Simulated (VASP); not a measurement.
Write the native input for VASP 6.6.1 that does the following.

| Property | Result |
| --- | --- |
| Task | single point |
| Functional | LDA |
| Potentials or basis | VASP PAW LDA potentials, release 64 (Te) |
| Cutoff | 520 eV |
| k mesh | 15 × 15 × 15 |
| Occupations | fermi-dirac, width 0.1 eV |
| Spin | no spin polarisation |
| Dipole correction | no |
| Further INCAR settings | ALGO = Normal; EDIFF = 1e-06; NBANDS = 9 |

The structure of Te lies in POSCAR:

```
Te
1.0
   -1.8824012020      1.8824012020      1.8824012020
    1.8824012020     -1.8824012020      1.8824012020
    1.8824012020      1.8824012020     -1.8824012020
Te
1
Direct
    0.0000000000      0.0000000000      0.0000000000
```

This isn't the form of Te at room conditions, which is trigonal, of chains.

The input as run:

INCAR

```
SYSTEM = Te
  PREC = Accurate
  ENCUT = 520
  EDIFF = 1E-6
  ISMEAR = -1
  SIGMA = 0.1
  LREAL = .False.
  LASPH = .True.
  NELM = 60
  ALGO = Normal
  ISIF = 2
  LWAVE = .False.
  LCHARG = .False.
  NBANDS = 9
```

KPOINTS

```
Automatic mesh
0
Gamma
  15 15 15
  0 0 0
```

Potentials or basis: VASP PAW LDA potentials, release 64 (Te).

Launch:

```console
$ cat potpaw_LDA.64/Te/POTCAR > POTCAR
$ mpirun -np 1 vasp_std > vasp.out
```

Results of the run:

```
Pressure               : 0.0 GPa
Band gap on the k mesh : zero (bands 3 and 4 overlap by 6.41 eV)
```

Caveat: spin-orbit coupling is left out, which moves the levels of the heavy elements.

Wall time 35 s on 1 thread of AMD EPYC 7R43 64-Core Processor (Zen 3), with other jobs on the host, peak memory 0.11 GiB.
